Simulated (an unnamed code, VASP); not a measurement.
**Ga2BAs3 in VASP and in the unnamed code**

POSCAR

```
Ga2BAs3
1.0
    3.8089396349      0.0000000000      0.0000000000
   -1.9044698175      3.2986384853      0.0000000000
    0.0000000000      0.0000000000      9.4135273083
B Ga As
1 2 3
Direct
    0.0000000000      0.0000000000      0.0061213695
    0.6666666667      0.3333333333      0.6776312314
    0.3333333333      0.6666666667      0.3227224396
    0.6666666667      0.3333333333      0.9374376138
    0.3333333333      0.6666666667      0.5804118010
    0.0000000000      0.0000000000      0.2256755446
```

INCAR.step1

```
SYSTEM = Ga2BAs3
ALGO = Normal
EDIFF = 1E-4
ENCUT = 520
GGA = PE
ISMEAR = -1
LASPH = .True.
LCHARG = .False.
LREAL = .False.
LWAVE = .True.
NBANDS = 31
NELM = 60
PREC = Accurate
SIGMA = 0.02
```

The input INCAR.step2:

```
SYSTEM = Ga2BAs3
ALGO = Normal
EDIFF = 1E-6
ENCUT = 520
ISIF = 2
ISMEAR = -1
ISTART = 1
LASPH = .True.
LCHARG = .False.
LMIXTAU = .True.
LREAL = .False.
LWAVE = .False.
METAGGA = R2SCAN
NBANDS = 31
NELM = 60
PREC = Accurate
SIGMA = 0.02
```

Contents of KPOINTS:

```
k-points
0
Gamma
  12 12 4
  0 0 0
```

Input for the unnamed code:

```yaml
crystal:
  lattice:
    - [3.8089396349, 0.0, 0.0]
    - [-1.9044698175, 3.2986384853, 0.0]
    - [0.0, 0.0, 9.4135273083]
  atoms:
    - { symbol: B, position: [0.0, 0.0, 0.0061213695] }
    - { symbol: Ga, position: [0.6666666667, 0.3333333333, 0.6776312314] }
    - { symbol: Ga, position: [0.3333333333, 0.6666666667, 0.3227224396] }
    - { symbol: As, position: [0.6666666667, 0.3333333333, 0.9374376138] }
    - { symbol: As, position: [0.3333333333, 0.6666666667, 0.580411801] }
    - { symbol: As, position: [0.0, 0.0, 0.2256755446] }
kpoints:
  mp_grid: { grid: [12, 12, 4] }
  band_path:
    path:
      - [0.0, 0.0, 0.0]
      - [0.5, 0.0, 0.0]
      - [0.3333333333, 0.3333333333, 0.0]
      - [0.0, 0.0, 0.5]
      - [0.5, 0.0, 0.5]
      - [0.3333333333, 0.3333333333, 0.5]
    npoints: 1
hamiltonian:
  xc: r2scan
scf:
  occupations: { method: fermi_dirac, width: 0.02 }
  n_extra_bands: 5
output:
  forces: true
  stress: true
  eigenvalues: true
  write_density: true
  write_potential: true
  elf: true
  volumetric_format: npy
```

Alike in both runs: task single point; functional r2SCAN; k mesh 12 × 12 × 4; occupations fermi-dirac, width 0.02 eV; no spin polarisation.

|  | VASP | unnamed code |
| --- | --- | --- |
| version | VASP 6.6.1 | unnamed code |
| potentials or method | VASP PAW PBE potentials, release 64 (B, Ga_d, As) | plane waves, PAW |
| plane-wave cutoff (eV) | 520 | 500 |
| valence electrons in the cell | 44 | 74 |

```csv
,VASP,unnamed code,unnamed code less VASP
pressure (GPa),0.1,0.0,-0.12
rms of the force components (eV/Å),0.005,0.001,-0.0041
```

VASP's potentials were made for PBE, not for r2SCAN. Atom by atom the forces differ by 0.004 eV/Å (rms over components). VASP's potentials hold 44 valence electrons a cell and the unnamed code's 74, so a difference there can come from the potentials and not from the codes.

Cost of the runs:

|  | VASP | unnamed code |
| --- | --- | --- |
| wall time | not given | 23 s |
| run on | 1 core | 4 threads |
| processor | Intel Xeon Platinum 8259CL (Skylake/Cascade Lake) | Arm Neoverse V2 |
| launch command | `mpirun -np 1 vasp_std > vasp.out` | `dft run input.yaml --threads 4 --pin off --max-ram 6451MiB --backend cpu --events-out ev --progress --plain --runs-dir out` |

Each run was timed once on a shared host, so it is rough. A run may also have computed things that aren't shown. The unnamed code was a development build. These times show the scale of the cost.
